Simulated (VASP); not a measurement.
Here is a VASP 6.6.1 calculation.

Contents of INCAR:

```
PREC = Accurate
ENCUT = 500
EDIFF = 1E-6
ISMEAR = 0
SIGMA = 0.15
LREAL = F
LASPH = T
NELM = 200
ALGO = Normal
ISIF = 2
LWAVE = F
LCHARG = T
ISPIN = 2
MAGMOM = 1 1 0 0
LORBIT = 11
LMAXMIX = 4
GGA = PE
LELF = T
LVHAR = T
NBANDS = 30
GGA_COMPAT = F
```

The input KPOINTS:

```
regular mesh
0
Gamma
  4 4 3
```

File POSCAR:

```
Ti2SeS
1.0
    3.5820755969      0.0000000000      0.0000000000
    0.0000000000      3.5820755969      0.0000000000
    0.0000000000      0.0000000000      5.1857410546
Ti Se S
2 1 1
Direct
    0.5000000000      0.5000000000      0.0000000000
    0.0000000000      0.0000000000      0.5000000000
    0.5000000000      0.5000000000      0.5000000000
    0.0000000000      0.0000000000      0.0000000000
```

Potentials or basis: VASP PAW PBE potentials, release 64 (Ti_sv, Se, S).

Launch:

```sh
$ cat potpaw_PBE.64/Ti_sv/POTCAR potpaw_PBE.64/Se/POTCAR potpaw_PBE.64/S/POTCAR > POTCAR
$ mpirun -np 1 vasp_std > vasp.out
```

**Question.** Estimate the band gap on the k mesh.

**Answer.** Zero (filled and empty bands overlap).

**Question.** Estimate the net moment.

**Answer.** 0.00 μB per cell.

Stress tensor (GPa, compression positive):
```
0.60 0.00 0.00
0.00 0.60 0.00
0.00 0.00 0.16
```

Caveat: the k points lie up to 0.44 Å⁻¹ apart, too coarse for converged energies and pressures of a metal.

The PBE single point behind this (4 atoms in its input) took 74 s of wall time on one MPI rank of Intel Xeon 8481C. The host was shared with other jobs, which can slow a run.
